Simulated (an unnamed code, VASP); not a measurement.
## Si3S2 in VASP and in the unnamed code

```
Si S
1.0
    -2.43939    2.43939    3.70106
     2.43939   -2.43939    3.70106
     2.43939    2.43939   -3.70106
Si S
3 2
Direct
  0.34344 0.34344 0.00000
  0.65656 0.65656 0.00000
  0.00000 0.00000 0.00000
  0.50000 0.00000 0.50000
  0.00000 0.50000 0.50000
```

Alike in both runs: task relaxation of cell and atoms; functional PBE; k mesh 12 × 12 × 12; occupations gaussian, width 0.1 eV; no spin polarisation.

|  | VASP | unnamed code |
| --- | --- | --- |
| version | VASP 6.6.1 | unnamed code |
| potentials or method | VASP PAW PBE potentials, release 64 (Si, S) | scalar-relativistic, plane waves, PAW |
| plane-wave cutoff (eV) | 600 | 420 |
| valence electrons in the cell | 24 | 24 |

|  | VASP | unnamed code | unnamed code less VASP |
| --- | --- | --- | --- |
| gap on the k mesh at the Fermi level, each at its own relaxed structure (eV) | none | none | - |
| relaxed volume (Å³/atom) | 17.67 | 17.67 | +0.004 |
| relaxed length of the cell vector where the two differ most in proportion (Å) | 5.062 | 5.063 | +0.0002 |

A gap of «none» marks a metal or a gap that the smearing closes.

Cost of the runs:

- unnamed code: 139 s of wall time on 1 thread of an AMD EPYC (Zen 3), started by `dft run input.yaml --threads 1 --pin off --max-ram 2560MiB --backend cpu --events-out ev --progress --plain --runs-dir out`.

Each time is that of a single run on a shared host, so it is rough. The unnamed code's time covers its whole relaxation, of 4 steps. The unnamed code was a development build. These times show the scale of the cost.
